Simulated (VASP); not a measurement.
Wanted: the native input for a VASP 6.6.1 run.

```
Task                   : single point
Functional             : PBE
Potentials or basis    : VASP PAW PBE potentials, release 64 (Be, Co, O)
Cutoff                 : 600 eV
k mesh                 : 3 × 3 × 4
Occupations            : gaussian, width 0.15 eV
Spin                   : collinear spin, ferromagnetic start
Starting moments       : [0.0, 0.0, 3.0, 0.0, 0.0, 0.0] μB
Dipole correction      : no
Further INCAR settings : ALGO = Normal; EDIFF = 1e-06; NBANDS = 28
```

The structure of Be2CoO3 lies in POSCAR:

```
Be2CoO3
1.0
    5.1320594915      0.0000000000      0.0000000000
   -2.5660297457      4.4444938933      0.0000000000
    0.0000000000      0.0000000000      2.9361975977
Be Co O
2 1 3
Direct
    0.3333333333      0.6666666667      0.5000000000
    0.6666666667      0.3333333333      0.5000000000
    0.0000000000      0.0000000000      0.0000000000
    0.5000000000      0.0000000000      0.5000000000
    0.0000000000      0.5000000000      0.5000000000
    0.5000000000      0.5000000000      0.5000000000
```

The cell was generated, and may not be a known phase.

The input as run:

INCAR

```
SYSTEM = Be2CoO3
PREC = Accurate ; ENCUT = 600
EDIFF = 1E-6 ; ISMEAR = 0
SIGMA = 0.15 ; LREAL = .FALSE.
LASPH = .TRUE. ; NELM = 200
ALGO = Normal ; ISIF = 2
LWAVE = .FALSE. ; LCHARG = .TRUE.
ISPIN = 2 ; MAGMOM = 0 0 3 0 0 0
LORBIT = 11 ; LMAXMIX = 4
GGA = PE ; LELF = .TRUE.
LVHAR = .TRUE. ; NBANDS = 28
GGA_COMPAT = .FALSE.
```

KPOINTS

```
regular mesh
0
G
  3 3 4
  0 0 0
```

Potentials or basis: VASP PAW PBE potentials, release 64 (Be, Co, O).

Run with:

```sh
$ cat potpaw_PBE.64/Be/POTCAR potpaw_PBE.64/Co/POTCAR potpaw_PBE.64/O/POTCAR > POTCAR
$ mpirun -np 1 vasp_std > vasp.out
```

It gave:

The pressure is 0.0 GPa and the net moment is 3.06 μB per cell. The site moments are Be -0.01; Co +2.38; O +0.19 μB and the valence electrons inside the program's atomic spheres are Be 1.61; Co 7.38; O 5.10.

Caveat: the k points lie up to 0.53 Å⁻¹ apart; a cell with one magnetic atom can't hold antiferromagnetic order, which such compounds often take.

Wall time 74 s on 1 thread of Intel(R) Xeon(R) Processor (Emerald Rapids), with other jobs on the host, peak memory 0.24 GiB.
